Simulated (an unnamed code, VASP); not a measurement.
**Two plane-wave programs on PtS2**

```
Pt S
1.0
     3.54320    0.00000    0.00000
    -1.77160    3.06850    0.00000
     0.00000    0.00000    5.03880
Pt S
1 2
Direct
  0.00000 0.00000 0.00000
  0.66667 0.33333 0.77300
  0.33333 0.66667 0.22700
```

Alike in both runs: functional PBE; k mesh 9 × 9 × 5; occupations fermi-dirac, width 0.05 eV; no spin polarisation; Hubbard terms Pt d U = 2.0 eV.

|  | VASP | unnamed code |
| --- | --- | --- |
| version | VASP 6.6.1 | unnamed code |
| potentials or method | VASP PAW PBE potentials, release 64 (Pt, S) | unnamed-code PAW |
| plane-wave cutoff (eV) | 520 | 420 |
| valence electrons in the cell | 22 | 30 |
| task | single point | band structure |

|  | VASP | unnamed code | unnamed code less VASP |
| --- | --- | --- | --- |
| gap on the k mesh at the Fermi level (eV) | 1.01 | 1.01 | -0.001 |
| least direct gap on the mesh (eV) | 1.07 | 1.07 | -0.003 |
| pressure (GPa) | 9.6 | 11.8 | +2.25 |
| traceless stress, the component that is largest in VASP (GPa) | -0.20 | -1.10 | -0.899 |
| rms of the force components (eV/Å) | 0.520 | 0.617 | +0.0975 |

The programs project onto different local orbitals, so the same U acts differently, and such runs can settle in different states. Atom by atom the forces differ by 0.097 eV/Å (rms over components). VASP's potentials hold 22 valence electrons a cell and the unnamed code's 30, so a difference there can come from the potentials and not from the codes.

Neither program's run includes spin-orbit coupling.

Time and hardware:

|  | VASP | unnamed code |
| --- | --- | --- |
| wall time | not given | 4.9 s |
| run on | 1 core | 2 threads |
| processor | Intel Xeon 6975P-C (Granite Rapids) | Arm Neoverse V1 |
| launch command | `mpirun -np 1 vasp_std > vasp.out` | `dft run input.yaml --threads 2 --pin off --max-ram 5632MiB --backend cpu --events-out ev --progress --plain --runs-dir out` |

Each run was timed once on a host shared with other jobs, which can slow it. A time includes anything else that the run computed. The unnamed code was a development build.
